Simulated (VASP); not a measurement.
**TiN: single point with PBE**

TiN, a slab with vacuum:

```
Ti N
1.0
     2.99813    0.00000    0.00000
     0.00000    2.99813    0.00000
     0.00000    0.00000   18.24000
Ti N
3 3
Direct
  0.00000 0.00000 0.39085
  0.50000 0.50000 0.50000
  0.00000 0.00000 0.60915
  0.50000 0.50000 0.37957
  0.00000 0.00000 0.50000
  0.50000 0.50000 0.62043
```

```json
{"Program": "VASP 6.6.1", "Task": "single point", "Functional": "PBE", "Potentials or basis": "VASP PAW PBE potentials, release 64 (Ti_sv, N)", "Cutoff": "520 eV", "k mesh": "14 × 14 × 1", "Occupations": "gaussian, width 0.1 eV", "Spin": "no spin polarisation", "Dipole correction": "yes", "Further INCAR settings": "ALGO = Normal; EDIFF = 1e-06; NBANDS = 34; NELMDL = -8"}
```

The largest force is 0.031 eV/Å. The band gap on the k mesh is zero (an odd number of electrons rules out a gap without spin polarisation).

Forces on the atoms (eV/Å):
```
Ti   0.000  0.000 -0.031
Ti   0.000  0.000  0.000
Ti   0.000  0.000  0.031
N    0.000  0.000 -0.010
N    0.000  0.000  0.000
N    0.000  0.000  0.010
```

Levels at points of the mesh, in eV from the Fermi level:
| k point | band 23 | band 24 | band 25 | band 26 | band 27 | band 28 |
| --- | --- | --- | --- | --- | --- | --- |
| (0.00, 0.00, 0.00) | -2.22 | -1.95 | -1.95 | -1.69 | -0.67 | -0.15 |
| (0.50, 0.00, 0.00) | -4.43 | -4.25 | 0.83 | 1.03 | 1.31 | 1.51 |
| (0.50, 0.50, 0.00) | -3.38 | -2.34 | -2.29 | -2.29 | 0.89 | 0.89 |

Wall time 5.8 min on 1 thread of AMD EPYC 7R43 64-Core Processor (Zen 3) (shared host), peak memory 0.31 GiB.
